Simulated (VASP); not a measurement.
Write the native input for VASP 6.6.1 that does the following.

* Task: single point
* Functional: PBEsol
* Potentials or basis: VASP PAW PBE potentials, release 64 (Cs_sv, Rb_sv, P)
* Cutoff: 500 eV
* k mesh: 4 × 4 × 4
* Occupations: fermi-dirac, width 0.03 eV
* Spin: no spin polarisation
* Dipole correction: no
* Further INCAR settings: ALGO = Normal; EDIFF = 1e-06; NBANDS = 42

The structure of Cs2RbP lies in POSCAR:

```
Cs2RbP
1.0
    5.6879552366     -4.8083456013      0.0000000000
    5.6879552366      4.8083456013      0.0000000000
    0.0000000000      0.0000000000      6.7533443580
Cs Rb P
4 2 2
Direct
    0.9581389688      0.7208736603      0.2500000000
    0.0418610312      0.2791263397      0.7500000000
    0.2791263397      0.0418610312      0.2500000000
    0.7208736603      0.9581389688      0.7500000000
    0.5000000000      0.5000000000      0.5000000000
    0.5000000000      0.5000000000      0.0000000000
    0.2058584843      0.7941415157      0.7500000000
    0.7941415157      0.2058584843      0.2500000000
```

These files were run (other wordings do the same):

INCAR

```
PREC = Accurate
ENCUT = 500
EDIFF = 1E-6
ISMEAR = -1
SIGMA = 0.03
LREAL = F
LASPH = T
NELM = 120
ALGO = Normal
ISIF = 2
LWAVE = F
LCHARG = F
GGA = PS
NBANDS = 42
GGA_COMPAT = F
```

KPOINTS

```
Automatic mesh
0
Gamma
  4 4 4
```

Potentials or basis: VASP PAW PBE potentials, release 64 (Cs_sv, Rb_sv, P).

The run is started by

```bash
$ cat potpaw_PBE.64/Cs_sv/POTCAR potpaw_PBE.64/Rb_sv/POTCAR potpaw_PBE.64/P/POTCAR > POTCAR
$ mpirun -np 1 vasp_std > vasp.out
```

Results of the run:

```yaml
Pressure: 0.0 GPa
Largest_force: 0.011 eV/Å
Band_gap_on_the_k_mesh: zero (bands 32 and 33 overlap by 0.06 eV)
```

Caveat: semilocal functionals underestimate gaps, and a narrow one can read as zero; the PAW data sets were made with another functional, which shifts forces and pressure a little; spin-orbit coupling is left out, which moves the levels of the heavy elements.

Wall time 7.2 min on 1 thread of Intel Xeon 8259CL, with other jobs on the host, peak memory 0.51 GiB.
